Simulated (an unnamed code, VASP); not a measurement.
## One calculation of Sr3Be4, two programs

```
Sr Be
1.0
     5.10081    0.00000    0.00000
     0.00000    5.10081    0.00000
     0.00000    0.00000    5.10081
Sr Be
3 4
Cartesian
  0.0000 2.5504 2.5504
  2.5504 0.0000 2.5504
  2.5504 2.5504 0.0000
  2.5504 0.0000 0.0000
  0.0000 2.5504 0.0000
  0.0000 0.0000 2.5504
  2.5504 2.5504 2.5504
```

Alike in both runs: task relaxation of cell and atoms; functional PBE; k mesh 4 × 4 × 4; occupations gaussian, width 0.1 eV; no spin polarisation.

|  | VASP | unnamed code |
| --- | --- | --- |
| version | VASP 6.6.1 | unnamed code |
| potentials or method | VASP PAW PBE potentials, release 64 (Sr_sv, Be), cutoff 600 eV | scalar-relativistic, plane waves, PAW |
| valence electrons in the cell | 38 | 38 |

|  | VASP | unnamed code | unnamed code less VASP |
| --- | --- | --- | --- |
| gap on the k mesh at the Fermi level, each at its own relaxed structure (eV) | none | none | - |
| relaxed volume (Å³/atom) | 35.75 | 35.90 | +0.151 |
| relaxed length of the cell vector where the two differ most in proportion (Å) | 6.302 | 6.311 | +0.0088 |

A gap of «none» marks a metal or a gap that the smearing closes.

Noted on VASP's run: the volume moved by over 15 %.

Cost of the runs:

|  | VASP | unnamed code |
| --- | --- | --- |
| wall time | not given | 55 s |
| run on | 1 core | 1 thread |
| processor | Intel Xeon 8259CL | Arm Neoverse N1 |
| launch command | `mpirun -np 1 vasp_std > vasp.out` | `dft run input.yaml --threads 1 --pin off --max-ram 2048MiB --backend cpu --events-out ev --progress --plain --runs-dir out` |

Each run was timed once on a host shared with other jobs, which can slow it. The unnamed code's time covers its whole relaxation, of 9 steps. The unnamed code was a development build.
